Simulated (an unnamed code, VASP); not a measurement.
# TiAl3 in VASP and in the unnamed code

```
Ti Al
1.0
    -3.91052    0.00000    0.00000
     0.00000    3.91052    3.91052
     0.00000    3.91052   -3.91052
Ti Al
2 6
Direct
  0.00000 0.50000 0.50000
  0.00000 0.00000 0.00000
  0.50000 0.73619 0.76381
  0.50000 0.26381 0.23619
  0.50000 0.73619 0.23619
  0.50000 0.26381 0.76381
  0.00000 0.50000 0.00000
  0.00000 0.00000 0.50000
```

Change from the starting cell: mode 4 frozen in at +0.000 Å and mode 18 at -0.108 Å (largest displacements).

Alike in both runs: task single point; functional LDA; k mesh 10 × 8 × 8; occupations gaussian, width 0.15 eV; no spin polarisation.

|  | VASP | unnamed code |
| --- | --- | --- |
| version | VASP 6.6.1 | unnamed code |
| potentials or method | VASP PAW LDA potentials, release 64 (Ti_sv, Al) | scalar-relativistic, plane waves, PAW |
| plane-wave cutoff (eV) | 520 | 520 |
| valence electrons in the cell | 42 | 42 |

|  | VASP | unnamed code | unnamed code less VASP |
| --- | --- | --- | --- |
| gap on the k mesh at the Fermi level (eV) | none | none | - |
| pressure (GPa) | 1.1 | 0.9 | -0.20 |
| traceless stress, the component that is largest in VASP (GPa) | -0.55 | -0.54 | +0.003 |
| rms of the force components (eV/Å) | 0.416 | 0.413 | -0.0035 |

The unnamed code warns that its potentials were made for another functional, while VASP's fit it. LDA's correlation is that of Perdew and Zunger in VASP and of Perdew and Wang (1992) in the unnamed code. Atom by atom the forces differ by 0.004 eV/Å (rms over components). A gap of «none» marks a metal or a gap that the smearing closes.

Run times:

|  | VASP | unnamed code |
| --- | --- | --- |
| wall time | not given | 13 s |
| run on | 1 core | 4 threads |
| processor | Intel Xeon 8259CL | Arm Neoverse N1 |
| launch command | `mpirun -np 1 vasp_std > vasp.out` | `dft run input.yaml --threads 4 --pin off --max-ram 8192MiB --backend cpu --events-out ev --progress --plain --runs-dir out` |

Each run was timed once on a shared host, so it is rough. A time includes anything else that the run computed. The unnamed code was a development build.
